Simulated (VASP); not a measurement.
Write the native input for VASP 6.6.1 that does the following.

```yaml
Task: relaxation of cell and atoms
Functional: PBEsol
Potentials_or_basis: VASP PAW PBE potentials, release 64 (Co)
Cutoff: 600 eV
k_mesh: 28 × 28 × 28
Occupations: gaussian, width 0.1 eV
Spin: no spin polarisation
Dipole_correction: no
Further_INCAR_settings: ALGO = Normal; EDIFF = 1e-06; IBRION = 2; EDIFFG = -0.01; NSW = 100; ISIF = 3
```

The structure of Co lies in POSCAR:

```
Co
1.0
   -1.3622781696      1.3622781696      1.3622781696
    1.3622781696     -1.3622781696      1.3622781696
    1.3622781696      1.3622781696     -1.3622781696
Co
1
Direct
    0.0000000000      0.0000000000      0.0000000000
```

This isn't the form of Co at room conditions, which is hcp.

The input as run:

INCAR

```
SYSTEM = Co
PREC = Accurate ; ENCUT = 600
EDIFF = 1E-6 ; ISMEAR = 0
SIGMA = 0.1 ; LREAL = .FALSE.
LASPH = .TRUE. ; NELM = 100
ALGO = Normal ; ISIF = 3
LWAVE = .FALSE. ; LCHARG = .FALSE.
GGA = PS ; IBRION = 2
NSW = 100 ; EDIFFG = -0.01
```

KPOINTS

```
Automatic mesh
0
G
  28 28 28
  0 0 0
```

Potentials or basis: VASP PAW PBE potentials, release 64 (Co).

The run is started by

```sh
$ cat potpaw_PBE.64/Co/POTCAR > POTCAR
$ mpirun -np 1 vasp_std > vasp.out
```

Results of the run:

```json
{"Relaxed volume": "10.06 Å³/atom", "Relaxed cell": "a = 2.355 Å, b = 2.355 Å, c = 2.355 Å, α = 109.47°, β = 109.47°, γ = 109.47°", "Space group after relaxing (to 0.1 Å)": "Im-3m (No. 229)", "Energy gained by relaxing": "0.3 meV/atom", "Ionic steps": "3", "Pressure after relaxing": "0.1 GPa", "Band gap on the k mesh": "zero (an odd number of electrons rules out a gap without spin polarisation)"}
```

Caveat: the PAW data sets were made with another functional, which shifts forces and pressure a little; the run has no spin polarisation.

Wall time 2.6 min on 1 thread of Intel Xeon 8259CL, with other jobs on the host, peak memory 0.2 GiB.
